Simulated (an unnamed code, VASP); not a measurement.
# One calculation of NbTl4, two programs

Contents of INCAR:

```
SYSTEM = NbTl4
  ALGO = Fast
  EDIFF = 1E-6
  ENCUT = 520
  GGA = PE
  ISIF = 2
  ISMEAR = 0
  LASPH = .TRUE.
  LCHARG = .FALSE.
  LREAL = .FALSE.
  LWAVE = .FALSE.
  NBANDS = 40
  NELM = 100
  PREC = Accurate
  SIGMA = 0.1
```

Contents of KPOINTS:

```
k-points
0
G
  4 4 4
  0 0 0
```

File POSCAR:

```
NbTl4
1.0
   -3.2645093900      3.2645093900      3.2645093900
    3.2645093900     -3.2645093900      3.2645093900
    3.2645093900      3.2645093900     -3.2645093900
Nb Tl
1 4
Direct
    0.0000000000      0.0000000000      0.0000000000
    0.0000000000      0.0000000000      0.5000000000
    0.5000000000      0.0000000000      0.0000000000
    0.5000000000      0.5000000000      0.5000000000
    0.0000000000      0.5000000000      0.0000000000
```

Input for the unnamed code:

```yaml
crystal:
  lattice:
    - [-3.26450939, 3.26450939, 3.26450939]
    - [3.26450939, -3.26450939, 3.26450939]
    - [3.26450939, 3.26450939, -3.26450939]
  atoms:
    - { symbol: Nb, position: [0.0, 0.0, 0.0] }
    - { symbol: Tl, position: [0.0, 0.0, 0.5] }
    - { symbol: Tl, position: [0.5, 0.0, 0.0] }
    - { symbol: Tl, position: [0.5, 0.5, 0.5] }
    - { symbol: Tl, position: [0.0, 0.5, 0.0] }
basis:
  ecutwfc: 420
kpoints:
  mp_grid: { grid: [4, 4, 4] }
hamiltonian:
  xc: pbe
scf:
  occupations: { method: gaussian, width: 0.1 }
  lower_state_search: "off"
output:
  forces: true
  stress: true
  eigenvalues: true
```

Change from the starting cell: species swapped into the NiHg4 type (Im-3m, No. 229).

Alike in both runs: task single point; functional PBE; k mesh 4 × 4 × 4; occupations gaussian, width 0.1 eV; no spin polarisation.

|  | VASP | unnamed code |
| --- | --- | --- |
| version | VASP 6.6.1 | unnamed code |
| potentials or method | VASP PAW PBE potentials, release 64 (Nb_sv, Tl_d) | scalar-relativistic, plane waves, PAW |
| plane-wave cutoff (eV) | 520 | 420 |
| valence electrons in the cell | 65 | 65 |

|  | VASP | unnamed code | unnamed code less VASP |
| --- | --- | --- | --- |
| gap on the k mesh at the Fermi level (eV) | none | none | - |
| pressure (GPa) | 4.8 | 5.0 | +0.17 |

A gap of «none» marks a metal or a gap that the smearing closes.

Spin-orbit coupling is off throughout.

Run times:

|  | unnamed code | VASP |
| --- | --- | --- |
| wall time | 2.4 s | not given |
| run on | 1 thread | 1 core |
| processor | Arm Neoverse V1 | Intel Xeon Platinum 8259CL (Skylake/Cascade Lake) |
| launch command | `dft run input.yaml --threads 1 --pin off --max-ram 2048MiB --backend cpu --events-out ev --progress --plain --runs-dir out` | `mpirun -np 1 vasp_std > vasp.out` |

Each time is that of a single run on a shared host, so it is rough. A run may also have computed things that aren't shown. The unnamed code was a development build.
